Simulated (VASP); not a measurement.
# La4O5 (d.pa) in VASP: single point with PBE+D3(BJ)

Aim: the single point of La4O5 (d.pa) with PBE+D3(BJ).

Everything below comes from runs of VASP 6.6.1. Logs are shortened: lines on timing, memory, paths and dates and some standing lists are left out, and cuts for length are marked.

### Step 1. The cell of the first run

The cell holds a slab with vacuum, 9 atoms: a = 3.922 Å, b = 3.922 Å, c = 29.371 Å, α = 90.00°, β = 90.00°, γ = 120.00°.

### Step 2. Single point, PBE+D3(BJ)

The input, INCAR:

```
SYSTEM = La4O5
  PREC = Accurate
  ENCUT = 520
  EDIFF = 1E-6
  ISMEAR = 0
  SIGMA = 0.05
  LREAL = .FALSE.
  LASPH = .TRUE.
  NELM = 200
  ALGO = Normal
  ISIF = 2
  LWAVE = .FALSE.
  LCHARG = .FALSE.
  LDIPOL = .TRUE.
  IDIPOL = 3
  DIPOL = 0.5 0.5 0.369
  GGA = PE
  IVDW = 12
  NBANDS = 47
  GGA_COMPAT = .FALSE.
  LMAXMIX = 6
  NELMDL = -8
```

The input, KPOINTS:

```
regular mesh
0
G
  12 12 1
  0 0 0
```

The input, POSCAR:

```
La4O5
1.0
    3.9219761472      0.0000000000      0.0000000000
   -1.9609880736      3.3965309765      0.0000000000
    0.0000000000      0.0000000000     29.3705022091
O La
5 4
Direct
    0.3333333333      0.6666666667      0.2113293687
    0.0000000000      0.0000000000      0.2844464724
    0.6666666667      0.3333333333      0.3581578585
    0.3333333333      0.6666666667      0.4185415025
    0.0000000000      0.0000000000      0.4947554424
    0.6666666667      0.3333333333      0.2325305302
    0.3333333333      0.6666666667      0.3354259772
    0.6666666667      0.3333333333      0.4414722446
    0.3333333333      0.6666666667      0.5406948589
```

Potentials or basis: VASP PAW PBE potentials, release 64 (O, La).

Started as:

```bash
$ cat potpaw_PBE.64/O/POTCAR potpaw_PBE.64/La/POTCAR > POTCAR
$ mpirun -np 1 vasp_std > vasp.out
```

OUTCAR:

```text
SYSTEM = La4O5
   PREC = Accurate
   ENCUT = 520
   EDIFF = 1E-6
   ISMEAR = 0
   LREAL = .FALSE.
   LASPH = .TRUE.
   NELM = 200
   ISIF = 2
   GGA = PE
   IVDW = 12
   NELMDL = -8
 IVDW          = 12

 ion  position               nearest neighbor table
   1  0.333  0.667  0.211-   6 2.35   6 2.35   6 2.35
   2  0.000  0.000  0.284-   7 2.71   7 2.71   7 2.71   6 2.73   6 2.73   6 2.73
   3  0.667  0.333  0.358-   7 2.36   7 2.36   7 2.36   8 2.45
   4  0.333  0.667  0.419-   8 2.36   8 2.36   8 2.36   7 2.44
   5  0.000  0.000  0.495-   9 2.64   9 2.64   9 2.64   8 2.75   8 2.75   8 2.75
   6  0.667  0.333  0.233-   1 2.35   1 2.35   1 2.35   2 2.73   2 2.73   2 2.73
   7  0.333  0.667  0.335-   3 2.36   3 2.36   3 2.36   4 2.44   2 2.71   2 2.71   2 2.71
   8  0.667  0.333  0.441-   4 2.36   4 2.36   4 2.36   3 2.45   5 2.75   5 2.75   5 2.75
   9  0.333  0.667  0.541-   5 2.64   5 2.64   5 2.64

  LATTYP: Found a hexagonal cell.
 ALAT       =     3.9219761472
 C/A-ratio  =     7.4886998561

  Lattice vectors:

 A1 = (   3.9219761472,   0.0000000000,   0.0000000000)
 A2 = (  -1.9609880736,   3.3965309765,   0.0000000000)
 A3 = (   0.0000000000,   0.0000000000,  29.3705022091)

Analysis of symmetry for initial positions (statically):
=====================================================================
 Subroutine PRICEL returns:
 Original cell was already a primitive cell.

 Routine SETGRP: Setting up the symmetry group for a
 hexagonal supercell.

 Subroutine GETGRP returns: Found  6 space group operations
 (whereof  6 operations were pure point group operations)
 out of a pool of 24 trial point group operations.

The static configuration has the point symmetry C_3v.

Analysis of symmetry for dynamics (positions and initial velocities):
=====================================================================
 Subroutine PRICEL returns:
 Original cell was already a primitive cell.

 Routine SETGRP: Setting up the symmetry group for a
 hexagonal supercell.

 Subroutine GETGRP returns: Found  6 space group operations
 (whereof  6 operations were pure point group operations)
 out of a pool of 24 trial point group operations.

The dynamic configuration has the point symmetry C_3v.

 Subroutine INISYM returns: Found  6 space group operations
 (whereof  6 operations are pure point group operations),
 and found     1 'primitive' translations

----------------------------------------------------------------------------------------

                                     Primitive cell

  volume of cell :     391.2478

  direct lattice vectors                    reciprocal lattice vectors
     3.921976147  0.000000000  0.000000000     0.254973504  0.147209021  0.000000000
    -1.960988074  3.396530976  0.000000000     0.000000000  0.294418042  0.000000000
     0.000000000  0.000000000 29.370502209     0.000000000  0.000000000  0.034047766

  length of vectors
     3.921976147  3.921976147 29.370502209     0.294418042  0.294418042  0.034047766

  position of ions in fractional coordinates (direct lattice)
     0.333333333  0.666666667  0.211329369
     0.000000000  0.000000000  0.284446472
     0.666666667  0.333333333  0.358157859
     0.333333333  0.666666667  0.418541502
     0.000000000  0.000000000  0.494755442
     0.666666667  0.333333333  0.232530530
     0.333333333  0.666666667  0.335425977
     0.666666667  0.333333333  0.441472245
     0.333333333  0.666666667  0.540694859

  ion indices of the primitive-cell ions
   primitive index   ion index
                 1           1
                 2           2
                 3           3
                 4           4
                 5           5
                 6           6
                 7           7
                 8           8
                 9           9

----------------------------------------------------------------------------------------

 KPOINTS: regular mesh

Automatic generation of k-mesh.
 Grid dimensions read from file:
 generate k-points for:   12   12    1

 Generating k-lattice:

  Cartesian coordinates                     Fractional coordinates (reciprocal lattice)
     0.021247792  0.012267418  0.000000000     0.083333333 -0.000000000  0.000000000
     0.000000000  0.024534837  0.000000000     0.000000000  0.083333333  0.000000000
     0.000000000  0.000000000  0.034047766     0.000000000  0.000000000  1.000000000

  Length of vectors
     0.024534837  0.024534837  0.034047766

  Shift w.r.t. Gamma in fractional coordinates (k-lattice)
     0.000000000  0.000000000  0.000000000

 Subroutine IBZKPT returns following result:
 ===========================================

 Found     19 irreducible k-points:

 Following reciprocal coordinates:
            Coordinates               Weight
  0.000000  0.000000  0.000000      1.000000
  0.083333 -0.000000  0.000000      6.000000
  0.166667  0.000000  0.000000      6.000000
  0.250000  0.000000  0.000000      6.000000
  0.333333  0.000000  0.000000      6.000000
  0.416667 -0.000000  0.000000      6.000000
[... 11 lines left out ...]
  0.333333  0.250000  0.000000     12.000000
  0.333333  0.333333  0.000000      2.000000
   k-points           NKPTS =     19   k-points in BZ     NKDIM =     19   number of bands    NBANDS=     47
   number of dos      NEDOS =    301   number of ions     NIONS =      9
   total plane-waves  NPLWV = 201600
   dimension x,y,z NGX =    30 NGY =   30 NGZ =  224
   dimension x,y,z NGXF=    60 NGYF=   60 NGZF=  448
   ions per type =               5   4
   NGX,Y,Z   is equivalent  to a cutoff of  12.72, 12.72, 12.68 a.u.
   NGXF,Y,Z  is equivalent  to a cutoff of  25.43, 25.43, 25.36 a.u.
 SYSTEM =  La4O5
   PREC   = accura    normal or accurate (medium, high low for compatibility)
   ISTART =      0    job   : 0-new  1-cont  2-samecut
   ICHARG =      2    charge: 1-file 2-atom 10-const
   ISPIN  =      1    spin polarized calculation?
   LNONCOLLINEAR =      F non collinear calculations
   LSORBIT =      F    spin-orbit coupling
   LASPH  =      T    aspherical Exc in radial PAW
   ENCUT  =  520.0 eV  38.22 Ry    6.18 a.u.   7.29  7.29 54.61*2*pi/ulx,y,z
   NELM   =    200;   NELMIN=  2; NELMDL= -8     # of ELM steps
   EDIFF  = 0.1E-05   stopping-criterion for ELM
   LREAL  =      F    real-space projection
   EDIFFG = 0.1E-04   stopping-criterion for IOM
   NSW    =      0    number of steps for IOM
   IBRION =     -1    ionic relax: 0-MD 1-quasi-New 2-CG
   NFREE  =      0    steps in history (QN), initial steepest desc. (CG)
   ISIF   =      2    stress and relaxation
   ISYM   =      2    0-nonsym 1-usesym 2-fastsym
   POTIM  = 0.5000    time-step for ionic-motion
   TEBEG  =    0.0;   TEEND  =   0.0 temperature during run
   PSTRESS=    0.0 pullay stress
   NELECT =      74.0000    total number of electrons
   NUPDOWN=      -1.0000    fix difference up-down
   EMIN   =  10.00;   EMAX   =-10.00  energy-range for DOS
   EFERMI =   0.00;   METHOD = LEGACY
   ISMEAR =     0;   SIGMA  =   0.05  broadening in eV -4-tet -1-fermi 0-gaus
   EFERMI_NEDOS =   21; number of points for ismear=-14 and -15
   IALGO  =     38    algorithm
   IMIX   =      4    mixing-type and parameters
     AMIX     =   0.40;   BMIX     =  1.00
     AMIX_MAG =   1.60;   BMIX_MAG =  1.00
  volume/ion in A,a.u.               =      43.47       293.36
  Fermi-wavevector in a.u.,A,eV,Ry     =   0.939726  1.775825 12.015111  0.883086
  Thomas-Fermi vector in A             =   2.067067
   LORBIT       =      0    0 simple, 1 ext, 2 COOP (PROOUT), +10 PAW based schemes
   GGA     = PE    functional components
   LHFCALC =     F    Hartree Fock is set to
   AEXX    =    0.0000 exact exchange contribution
   IVDW    =    12    specifies the selected vdW correction
   LEPSILON=     F    determine dielectric tensor
   LRPA    =     F    only Hartree local field effects (RPA)
 non-spin polarized calculation
 Gauss-broadening in eV      SIGMA  =   0.05
  energy-cutoff  :      520.00
  volume of cell :      391.25
 maximum number of plane-waves:     10603
 NGX is ok and might be reduce to    30
   NGX = 15   NGY = 15   NGZ =109

 dipolmoment           0.000000      0.000000     -0.000408 electrons x Angstroem

 number of electron      73.9999982 magnetization

 dipolmoment           0.000000      0.000000      0.057821 electrons x Angstroem

 Free energy of the ion-electron system (eV)
  ---------------------------------------------------
  ext. energy  EPLUGINS =         0.00000000
  ---------------------------------------------------
  free energy    TOTEN  =       -71.15753182 eV

  energy without entropy =      -71.15161708  energy(sigma->0) =      -71.15457445

 E-fermi :   1.9876     XC(G=0):  -4.8608

 val. band max:        1.9808907628   @ k =   0.2500   0.0000   0.0000
 cond. band min:       1.9910555205   @ k =   0.2500   0.2500   0.0000
 fundamental gap:      0.0101647578
 Fermi energy:         1.9876190122

 k-point     1 :       0.0000    0.0000    0.0000
  band No.  band energies     occupation
      1     -31.4539      2.00000
      2     -30.9266      2.00000
      3     -30.6662      2.00000
      4     -30.5307      2.00000
      5     -17.8441      2.00000
      6     -17.0640      2.00000
[... 39 lines left out ...]
     46       3.6504      0.00000
     47       3.6555      0.00000

 k-point     2 :       0.0833   -0.0000    0.0000
  band No.  band energies     occupation
      1     -31.4480      2.00000
      2     -30.9175      2.00000
      3     -30.6560      2.00000
      4     -30.5239      2.00000
      5     -17.8540      2.00000
      6     -17.0957      2.00000
[... 39 lines left out ...]
     46       3.6383      0.00000
     47       3.6819      0.00000

 k-point     3 :       0.1667    0.0000    0.0000
  band No.  band energies     occupation
      1     -31.4319      2.00000
      2     -30.8924      2.00000
      3     -30.6274      2.00000
      4     -30.5057      2.00000
      5     -17.9022      2.00000
      6     -17.2503      2.00000
[... 39 lines left out ...]
     46       3.6620      0.00000
     47       3.6686      0.00000

 k-point     4 :       0.2500    0.0000    0.0000
  band No.  band energies     occupation
      1     -31.4097      2.00000
      2     -30.8578      2.00000
      3     -30.5869      2.00000
      4     -30.4816      2.00000
      5     -18.0175      2.00000
      6     -17.5700      2.00000
[... 689 lines left out ...]
     46       3.6451      0.00000
     47       3.6704      0.00000

 k-point    18 :       0.3333    0.2500    0.0000
  band No.  band energies     occupation
      1     -31.3569      2.00000
      2     -30.7746      2.00000
      3     -30.4755      2.00000
      4     -30.4360      2.00000
      5     -18.2823      2.00000
      6     -18.1799      2.00000
[... 39 lines left out ...]
     46       3.6460      0.00000
     47       3.6872      0.00000

 k-point    19 :       0.3333    0.3333    0.0000
  band No.  band energies     occupation
      1     -31.3539      2.00000
      2     -30.7699      2.00000
      3     -30.4670      2.00000
      4     -30.4354      2.00000
      5     -18.2695      2.00000
      6     -18.2106      2.00000
[... 39 lines left out ...]
     46       3.6272      0.00000
     47       3.6511      0.00000

------------------------ aborting loop because EDIFF is reached ----------------------------------------

 vacuum level on the upper side and lower side of the slab       (xc-potential included)         0.176        -0.646

 Edisp (eV)   -1.92918

 E8    (eV) :    -0.9707

  FORCE on cell =-STRESS in cart. coord.  units (eV):
  Direction    XX          YY          ZZ          XY          YZ          ZX
  --------------------------------------------------------------------------------------
  -------------------------------------------------------------------------------------
  Total      -5.35443    -5.35443     0.00690     0.00000     0.00000    -0.00000
  in kB     -21.92664   -21.92664     0.02827     0.00000     0.00000    -0.00000
  external pressure =      -14.61 kB  Pullay stress =        0.00 kB

 VOLUME and BASIS-vectors are now :
 -----------------------------------------------------------------------------
  energy-cutoff  :      520.00
  volume of cell :      391.25
      direct lattice vectors                 reciprocal lattice vectors
     3.921976147  0.000000000  0.000000000     0.254973504  0.147209021  0.000000000
    -1.960988074  3.396530976  0.000000000     0.000000000  0.294418042  0.000000000
     0.000000000  0.000000000 29.370502209     0.000000000  0.000000000  0.034047766

 POSITION                                       TOTAL-FORCE (eV/Angst)
 -----------------------------------------------------------------------------------
     -0.00000      2.26435      6.20685         0.000000      0.000000      0.007754
      0.00000      0.00000      8.35434        -0.000000      0.000000     -0.010002
      1.96099      1.13218     10.51928        -0.000000     -0.000000     -0.045441
     -0.00000      2.26435     12.29277         0.000000      0.000000      0.060400
      0.00000      0.00000     14.53122         0.000000      0.000000     -0.218346
      1.96099      1.13218      6.82954         0.000000      0.000000      0.003852
     -0.00000      2.26435      9.85163        -0.000000      0.000000      0.004858
      1.96099      1.13218     12.96626         0.000000     -0.000000      0.046843
     -0.00000      2.26435     15.88048        -0.000000      0.000000      0.150081
 -----------------------------------------------------------------------------------
    total drift:                                0.000000     -0.000000     -0.007456

  FREE ENERGIE OF THE ION-ELECTRON SYSTEM (eV)
  ---------------------------------------------------
  free  energy   TOTEN  =       -73.0867103410 eV

  energy  without entropy=      -73.0807956005  energy(sigma->0) =      -73.08375297

 vacuum level on the upper side and lower side of the slab         5.146         4.310
```

It took 27 min on 1 thread of Intel Xeon 6975P-C, shared host; peak memory 0.64 GiB.

What came out:

* Free energy: -73.0867 eV
* Largest force: 0.218 eV/Å
* Band gap on the k mesh: zero (band 37 reaches 2.26 eV, above the bottom of band 38 at 1.96 eV)
* Dispersion energy per atom: -0.214 eV

Forces on the atoms (eV/Å):
```
O    0.000  0.000  0.008
O    0.000  0.000 -0.010
O    0.000  0.000 -0.045
O    0.000  0.000  0.060
O    0.000  0.000 -0.218
La   0.000  0.000  0.004
La   0.000  0.000  0.005
La   0.000  0.000  0.047
La   0.000  0.000  0.150
```

Caveat: spin-orbit coupling is left out, which moves the levels of the heavy elements.
